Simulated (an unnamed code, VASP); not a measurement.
## One calculation of Lu, two programs

File INCAR:

```
SYSTEM = Lu
  PREC = Accurate
  ENCUT = 520
  EDIFF = 1E-6
  ISMEAR = -1
  SIGMA = 0.1
  LREAL = .False.
  LASPH = .True.
  NELM = 60
  ALGO = Normal
  ISIF = 2
  LWAVE = .False.
  LCHARG = .False.
  GGA = CA
  NBANDS = 18
```

KPOINTS

```
regular mesh
0
Gamma
  14 14 14
  0 0 0
```

File POSCAR:

```
Lu
1.0
   -1.7231807615      1.7231807615      1.7231807615
    1.7231807615     -1.7231807615      1.7231807615
    1.7231807615      1.7231807615     -1.7231807615
Lu
1
Direct
    0.0000000000      0.0000000000      0.0000000000
```

Input for the unnamed code:

```yaml
crystal:
  lattice:
    - [-1.7231807615, 1.7231807615, 1.7231807615]
    - [1.7231807615, -1.7231807615, 1.7231807615]
    - [1.7231807615, 1.7231807615, -1.7231807615]
  atoms:
    - { symbol: Lu, position: [0.0, 0.0, 0.0] }
kpoints:
  mp_grid: { grid: [14, 14, 14] }
scf:
  occupations: { method: fermi_dirac, width: 0.1 }
hamiltonian:
  xc: lda
  pseudopotentials: { kind: all_electron, lapw: { basis_error: 0.001 } }
output:
  forces: true
  stress: true
  eigenvalues: true
  populations: true
```

Change from the starting cell: volume scaled by 0.78, LAPW.

Alike in both runs: task single point; functional LDA; k mesh 14 × 14 × 14; occupations fermi-dirac, width 0.1 eV; no spin polarisation.

```csv
,VASP,unnamed code
version,VASP 6.6.1,unnamed code
potentials or method,"VASP PAW PBE potentials, release 64 (Lu), cutoff 520 eV","all-electron LAPW, scalar-relativistic"
```

```tsv
	VASP	unnamed code	unnamed code less VASP
pressure (GPa)	19.2	18.4	-0.71
```

VASP's potentials were made for PBE, not for LDA. LDA's correlation is that of Perdew and Zunger in VASP and of Perdew and Wang (1992) in the unnamed code. The unnamed code ran all-electron here, and VASP with PAW potentials.

Neither program's run includes spin-orbit coupling.

Run times:

- unnamed code: 13 s of wall time on 1 thread of an Arm Neoverse V2, started by `dft run input.yaml --threads 1 --pin off --max-ram 2048MiB --backend cpu --events-out ev --progress --plain --runs-dir out`.

Each time is that of a single run on a shared host, so it is rough. A time includes anything else that the run computed. The unnamed code was a development build.
